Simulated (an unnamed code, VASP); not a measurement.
Two plane-wave programs on NbInS4

```
Nb In S
1.0
     0.00000    4.13341    4.13341
     4.13341    0.00000    4.13341
     4.13341    4.13341    0.00000
Nb In S
1 1 4
Direct
  0.75000 0.75000 0.75000
  0.00000 0.00000 0.00000
  0.87066 0.37645 0.37645
  0.37645 0.37645 0.37645
  0.37645 0.87066 0.37645
  0.37645 0.37645 0.87066
```

Change from the starting cell: species swapped into the MgBe4Cu type (F-43m, No. 216).

Alike in both runs: task relaxation of cell and atoms; functional PBE; k mesh 4 × 4 × 4; occupations gaussian, width 0.1 eV; collinear spin.

|  | VASP | unnamed code |
| --- | --- | --- |
| version | VASP 6.6.1 | unnamed code |
| potentials or method | VASP PAW PBE potentials, release 64 (Nb_sv, In_d, S) | scalar-relativistic, plane waves, PAW |
| plane-wave cutoff (eV) | 600 | 420 |
| valence electrons in the cell | 50 | 50 |

```csv
,VASP,unnamed code,unnamed code less VASP
"gap on the k mesh at the Fermi level, each at its own relaxed structure (eV)",none,none,-
net moment per atom (μB),0.33,0.33,+0.006
size of the moment on the site where the two differ most (μB),1.50,1.68,+0.179
relaxed volume (Å³/atom),18.44,18.57,+0.126
relaxed length of the cell vector where the two differ most in proportion (Å),5.389,5.401,+0.0122
```

Site moments also hang on the region over which each program counts them. A gap of «none» marks a metal or a gap that the smearing closes. The unnamed code's warnings: no starting moments.

Noted on VASP's run: the volume moved by over 15 %.

Cost of the runs:

|  | VASP | unnamed code |
| --- | --- | --- |
| wall time | not given | 46 s |
| run on | 1 core | 1 thread |
| processor | Intel Xeon 8259CL | Intel Xeon at 2.7 GHz |
| launch command | `mpirun -np 1 vasp_std > vasp.out` | `dft run input.yaml --threads 1 --pin off --max-ram 2560MiB --backend cpu --events-out ev --progress --plain --runs-dir out` |

Each time is that of a single run on a shared host, so it is rough. The unnamed code's time covers its whole relaxation, of 5 steps. The unnamed code was a development build. These times show the scale of the cost.
